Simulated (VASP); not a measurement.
# InSe in VASP: single point with LDA

Aim: the single point of InSe with LDA.

Program: VASP 6.6.1. These are calculated values, not measurements. Logs are shortened: lines on timing, memory, paths and dates and some standing lists are left out, and cuts for length are marked.

## Step 1: The cell of the first run

The cell holds a sheet with vacuum, 4 atoms: a = 3.952 Å, b = 3.952 Å, c = 34.520 Å, α = 90.00°, β = 90.00°, γ = 120.00°.

## Step 2: Single point, LDA

INCAR reads:

```
SYSTEM = InSe
  ALGO = Normal
  DIPOL = 0.5 0.5 0.280
  EDIFF = 1E-6
  ENCUT = 400
  GGA_COMPAT = .False.
  IDIPOL = 3
  ISIF = 2
  ISMEAR = 0
  LASPH = .True.
  LCHARG = .False.
  LDIPOL = .True.
  LREAL = .False.
  LWAVE = .False.
  NBANDS = 27
  NELM = 120
  NELMDL = -8
  PREC = Accurate
  SIGMA = 0.03
```

KPOINTS reads:

```
k-points
0
Gamma
  12 12 1
  0 0 0
```

POSCAR reads:

```
InSe
1.0
    3.9520158965      0.0000000000      0.0000000000
   -1.9760079482      3.4225461625      0.0000000000
    0.0000000000      0.0000000000     34.5200000026
Se In
2 2
Direct
    0.6666666667      0.3333333333      0.2038300109
    0.6666666667      0.3333333333      0.3570042881
    0.3333333333      0.6666666667      0.2407665451
    0.3333333333      0.6666666667      0.3200677538
```

Potentials or basis: VASP PAW LDA potentials, release 64 (Se, In_d).

On the command line:

```sh
cat potpaw_LDA.64/Se/POTCAR potpaw_LDA.64/In_d/POTCAR > POTCAR
mpirun -np 1 vasp_std > vasp.out
```

OUTCAR:

```text
SYSTEM = InSe
   EDIFF = 1E-6
   ENCUT = 400
   ISIF = 2
   ISMEAR = 0
   LASPH = .True.
   LREAL = .False.
   NELM = 120
   NELMDL = -8
   PREC = Accurate

 ion  position               nearest neighbor table
   1  0.667  0.333  0.204-   3 2.61   3 2.61   3 2.61
   2  0.667  0.333  0.357-   4 2.61   4 2.61   4 2.61
   3  0.333  0.667  0.241-   1 2.61   1 2.61   1 2.61   4 2.74
   4  0.333  0.667  0.320-   2 2.61   2 2.61   2 2.61   3 2.74

  LATTYP: Found a hexagonal cell.
 ALAT       =     3.9520158965
 C/A-ratio  =     8.7347826797

  Lattice vectors:

 A1 = (   3.9520158965,   0.0000000000,   0.0000000000)
 A2 = (  -1.9760079482,   3.4225461625,   0.0000000000)
 A3 = (   0.0000000000,   0.0000000000,  34.5200000026)

Analysis of symmetry for initial positions (statically):
=====================================================================
 Subroutine PRICEL returns:
 Original cell was already a primitive cell.

 Routine SETGRP: Setting up the symmetry group for a
 hexagonal supercell.

 Subroutine GETGRP returns: Found 12 space group operations
 (whereof  6 operations were pure point group operations)
 out of a pool of 24 trial point group operations.

The static configuration has the point symmetry C_3v.
 The point group associated with its full space group is D_3h.

Analysis of symmetry for dynamics (positions and initial velocities):
=====================================================================
 Subroutine PRICEL returns:
 Original cell was already a primitive cell.

 Routine SETGRP: Setting up the symmetry group for a
 hexagonal supercell.

 Subroutine GETGRP returns: Found 12 space group operations
 (whereof  6 operations were pure point group operations)
 out of a pool of 24 trial point group operations.

The dynamic configuration has the point symmetry C_3v.
 The point group associated with its full space group is D_3h.

 Subroutine INISYM returns: Found 12 space group operations
 (whereof  6 operations are pure point group operations),
 and found     1 'primitive' translations

----------------------------------------------------------------------------------------

                                     Primitive cell

  volume of cell :     466.9160

  direct lattice vectors                    reciprocal lattice vectors
     3.952015896  0.000000000  0.000000000     0.253035419  0.146090068  0.000000000
    -1.976007948  3.422546163  0.000000000     0.000000000  0.292180135  0.000000000
     0.000000000  0.000000000 34.520000003     0.000000000  0.000000000  0.028968714

  length of vectors
     3.952015896  3.952015896 34.520000003     0.292180135  0.292180135  0.028968714

  position of ions in fractional coordinates (direct lattice)
     0.666666667  0.333333333  0.203830011
     0.666666667  0.333333333  0.357004288
     0.333333333  0.666666667  0.240766545
     0.333333333  0.666666667  0.320067754

  ion indices of the primitive-cell ions
   primitive index   ion index
                 1           1
                 2           2
                 3           3
                 4           4

----------------------------------------------------------------------------------------

 KPOINTS: k-points

Automatic generation of k-mesh.
 Grid dimensions read from file:
 generate k-points for:   12   12    1

 Generating k-lattice:

  Cartesian coordinates                     Fractional coordinates (reciprocal lattice)
     0.021086285  0.012174172  0.000000000     0.083333333  0.000000000  0.000000000
     0.000000000  0.024348345  0.000000000     0.000000000  0.083333333  0.000000000
     0.000000000  0.000000000  0.028968714     0.000000000  0.000000000  1.000000000

  Length of vectors
     0.024348345  0.024348345  0.028968714

  Shift w.r.t. Gamma in fractional coordinates (k-lattice)
     0.000000000  0.000000000  0.000000000

 Subroutine IBZKPT returns following result:
 ===========================================

 Found     19 irreducible k-points:

 Following reciprocal coordinates:
            Coordinates               Weight
  0.000000  0.000000  0.000000      1.000000
  0.083333 -0.000000  0.000000      6.000000
  0.166667 -0.000000  0.000000      6.000000
  0.250000 -0.000000  0.000000      6.000000
  0.333333 -0.000000  0.000000      6.000000
  0.416667 -0.000000  0.000000      6.000000
[... 11 lines left out ...]
  0.333333  0.250000  0.000000     12.000000
  0.333333  0.333333  0.000000      2.000000
   k-points           NKPTS =     19   k-points in BZ     NKDIM =     19   number of bands    NBANDS=     27
   number of dos      NEDOS =    301   number of ions     NIONS =      4
   total plane-waves  NPLWV = 188160
   dimension x,y,z NGX =    28 NGY =   28 NGZ =  240
   dimension x,y,z NGXF=    56 NGYF=   56 NGZF=  480
   ions per type =               2   2
   NGX,Y,Z   is equivalent  to a cutoff of  11.78, 11.78, 11.56 a.u.
   NGXF,Y,Z  is equivalent  to a cutoff of  23.56, 23.56, 23.12 a.u.
 SYSTEM =  InSe
   PREC   = accura    normal or accurate (medium, high low for compatibility)
   ISTART =      0    job   : 0-new  1-cont  2-samecut
   ICHARG =      2    charge: 1-file 2-atom 10-const
   ISPIN  =      1    spin polarized calculation?
   LNONCOLLINEAR =      F non collinear calculations
   LSORBIT =      F    spin-orbit coupling
   LASPH  =      T    aspherical Exc in radial PAW
   ENCUT  =  400.0 eV  29.40 Ry    5.42 a.u.   6.44  6.44 56.29*2*pi/ulx,y,z
   NELM   =    120;   NELMIN=  2; NELMDL= -8     # of ELM steps
   EDIFF  = 0.1E-05   stopping-criterion for ELM
   LREAL  =      F    real-space projection
   EDIFFG = 0.1E-04   stopping-criterion for IOM
   NSW    =      0    number of steps for IOM
   IBRION =     -1    ionic relax: 0-MD 1-quasi-New 2-CG
   NFREE  =      0    steps in history (QN), initial steepest desc. (CG)
   ISIF   =      2    stress and relaxation
   ISYM   =      2    0-nonsym 1-usesym 2-fastsym
   POTIM  = 0.5000    time-step for ionic-motion
   TEBEG  =    0.0;   TEEND  =   0.0 temperature during run
   PSTRESS=    0.0 pullay stress
   NELECT =      38.0000    total number of electrons
   NUPDOWN=      -1.0000    fix difference up-down
   EMIN   =  10.00;   EMAX   =-10.00  energy-range for DOS
   EFERMI =   0.00;   METHOD = LEGACY
   ISMEAR =     0;   SIGMA  =   0.03  broadening in eV -4-tet -1-fermi 0-gaus
   EFERMI_NEDOS =   21; number of points for ismear=-14 and -15
   IALGO  =     38    algorithm
   IMIX   =      4    mixing-type and parameters
     AMIX     =   0.40;   BMIX     =  1.00
     AMIX_MAG =   1.60;   BMIX_MAG =  1.00
  volume/ion in A,a.u.               =     116.73       787.73
  Fermi-wavevector in a.u.,A,eV,Ry     =   0.709452  1.340670  6.848116  0.503322
  Thomas-Fermi vector in A             =   1.796038
   LORBIT       =      0    0 simple, 1 ext, 2 COOP (PROOUT), +10 PAW based schemes
   GGA     = CA    functional components
   LHFCALC =     F    Hartree Fock is set to
   AEXX    =    0.0000 exact exchange contribution
   IVDW    =     0    specifies the selected vdW correction
   LEPSILON=     F    determine dielectric tensor
   LRPA    =     F    only Hartree local field effects (RPA)
 non-spin polarized calculation
 Gauss-broadening in eV      SIGMA  =   0.03
  energy-cutoff  :      400.00
  volume of cell :      466.92
 maximum number of plane-waves:      8547
 NGX is ok and might be reduce to    28

 dipolmoment           0.000000      0.000000     -0.000004 electrons x Angstroem

 number of electron      38.0000011 magnetization

 dipolmoment           0.000000      0.000000      0.000004 electrons x Angstroem

 Free energy of the ion-electron system (eV)
  ---------------------------------------------------
  ext. energy  EPLUGINS =         0.00000000
  ---------------------------------------------------
  free energy    TOTEN  =       -16.53140858 eV

  energy without entropy =      -16.53140858  energy(sigma->0) =      -16.53140858

 E-fermi :  -3.6772     XC(G=0):  -2.5813

 val. band max:       -3.8610784633   @ k =   0.1667  -0.0000   0.0000
 cond. band min:      -2.1783559493   @ k =   0.0000   0.0000   0.0000
 fundamental gap:      1.6827225140
 Fermi energy:        -3.6772184052

 k-point     1 :       0.0000    0.0000    0.0000
  band No.  band energies     occupation
      1     -17.8927      2.00000
      2     -17.6718      2.00000
      3     -17.6718      2.00000
      4     -17.5699      2.00000
      5     -17.5698      2.00000
      6     -17.5605      2.00000
[... 19 lines left out ...]
     26       2.3806      0.00000
     27       2.5085      0.00000

 k-point     2 :       0.0833   -0.0000    0.0000
  band No.  band energies     occupation
      1     -17.8927      2.00000
      2     -17.7054      2.00000
      3     -17.6706      2.00000
      4     -17.6137      2.00000
      5     -17.5640      2.00000
      6     -17.5630      2.00000
[... 19 lines left out ...]
     26       2.3040      0.00000
     27       2.4693      0.00000

 k-point     3 :       0.1667   -0.0000    0.0000
  band No.  band energies     occupation
      1     -17.8991      2.00000
      2     -17.7738      2.00000
      3     -17.7042      2.00000
      4     -17.6686      2.00000
      5     -17.5697      2.00000
      6     -17.5481      2.00000
[... 19 lines left out ...]
     26       2.3095      0.00000
     27       2.7256      0.00000

 k-point     4 :       0.2500   -0.0000    0.0000
  band No.  band energies     occupation
      1     -17.9339      2.00000
      2     -17.8173      2.00000
      3     -17.7951      2.00000
      4     -17.6678      2.00000
      5     -17.5787      2.00000
      6     -17.5264      2.00000
[... 19 lines left out ...]
     26       2.5355      0.00000
     27       3.1555      0.00000

 k-point     5 :       0.3333   -0.0000    0.0000
  band No.  band energies     occupation
      1     -17.9891      2.00000
      2     -17.8671      2.00000
      3     -17.8247      2.00000
      4     -17.6688      2.00000
      5     -17.5875      2.00000
      6     -17.5050      2.00000
[... 19 lines left out ...]
     26       2.9324      0.00000
     27       3.7613      0.00000

 k-point     6 :       0.4167   -0.0000    0.0000
  band No.  band energies     occupation
      1     -18.0303      2.00000
      2     -17.9123      2.00000
      3     -17.8230      2.00000
      4     -17.6702      2.00000
      5     -17.5938      2.00000
      6     -17.4896      2.00000
[... 294 lines left out ...]
      1     -18.0425      2.00000
      2     -17.9310      2.00000
      3     -17.8210      2.00000
      4     -17.6861      2.00000
      5     -17.5804      2.00000
      6     -17.4944      2.00000
[... 19 lines left out ...]
     26       3.7317      0.00000
     27       4.4119      0.00000

 k-point    17 :       0.2500    0.2500    0.0000
  band No.  band energies     occupation
      1     -18.0264      2.00000
      2     -17.9158      2.00000
      3     -17.8226      2.00000
      4     -17.6888      2.00000
      5     -17.5726      2.00000
      6     -17.5066      2.00000
[... 19 lines left out ...]
     26       3.6496      0.00000
     27       3.8521      0.00000

 k-point    18 :       0.3333    0.2500    0.0000
  band No.  band energies     occupation
      1     -18.0408      2.00000
      2     -17.9329      2.00000
      3     -17.8206      2.00000
      4     -17.6946      2.00000
      5     -17.5681      2.00000
      6     -17.5074      2.00000
[... 19 lines left out ...]
     26       3.9986      0.00000
     27       4.0014      0.00000

 k-point    19 :       0.3333    0.3333    0.0000
  band No.  band energies     occupation
      1     -18.0436      2.00000
      2     -17.9375      2.00000
      3     -17.8199      2.00000
      4     -17.6988      2.00000
      5     -17.5613      2.00000
      6     -17.5136      2.00000
[... 19 lines left out ...]
     26       3.8440      0.00000
     27       4.1679      0.00000

------------------------ aborting loop because EDIFF is reached ----------------------------------------

 vacuum level on the upper side and lower side of the slab       (xc-potential included)        -0.006        -0.006

  FORCE on cell =-STRESS in cart. coord.  units (eV):
  Direction    XX          YY          ZZ          XY          YZ          ZX
  --------------------------------------------------------------------------------------
  -------------------------------------------------------------------------------------
  Total        0.0721235      0.0721235      0.0888730      0.0000000      0.0000000      0.0000000
  in kB        0.2474847      0.2474847      0.3049591      0.0000000      0.0000000      0.0000000
  external PRESSURE =       0.2666428 kB  Pullay stress =       0.0000000 kB

 VOLUME and BASIS-vectors are now :
 -----------------------------------------------------------------------------
  energy-cutoff  :      400.00
  volume of cell :      466.92
      direct lattice vectors                 reciprocal lattice vectors
     3.952015896  0.000000000  0.000000000     0.253035419  0.146090068  0.000000000
    -1.976007948  3.422546163  0.000000000     0.000000000  0.292180135  0.000000000
     0.000000000  0.000000000 34.520000003     0.000000000  0.000000000  0.028968714

 POSITION                                       TOTAL-FORCE (eV/Angst)
 -----------------------------------------------------------------------------------
      1.97601      1.14085      7.03621        -0.000000     -0.000000     -0.033167
      1.97601      1.14085     12.32379        -0.000000     -0.000000      0.033167
     -0.00000      2.28170      8.31126        -0.000000      0.000000      0.015299
     -0.00000      2.28170     11.04874         0.000000      0.000000     -0.015299
 -----------------------------------------------------------------------------------
    total drift:                               -0.000001      0.000001     -0.000063

  FREE ENERGIE OF THE ION-ELECTRON SYSTEM (eV)
  ---------------------------------------------------
  free  energy   TOTEN  =       -16.5314085798 eV

  energy  without entropy=      -16.5314085798  energy(sigma->0) =      -16.53140858

 vacuum level on the upper side and lower side of the slab         2.330         2.330
```

Run time: 5.3 min. Hardware: 1 thread of Intel Xeon 8481C, shared host; peak memory 0.41 GiB.

What came out:

| Item | Value |
| --- | --- |
| Free energy | -16.5314 eV |
| Largest force | 0.033 eV/Å |
| Band gap on the k mesh | 1.68 eV (least direct gap 1.78 eV) |

Forces in eV/Å, atoms in the order of the input:
```
Se   0.000  0.000 -0.033
Se   0.000  0.000  0.033
In   0.000  0.000  0.015
In   0.000  0.000 -0.015
```

Caveat: spin-orbit coupling is left out, which moves the levels of the heavy elements.
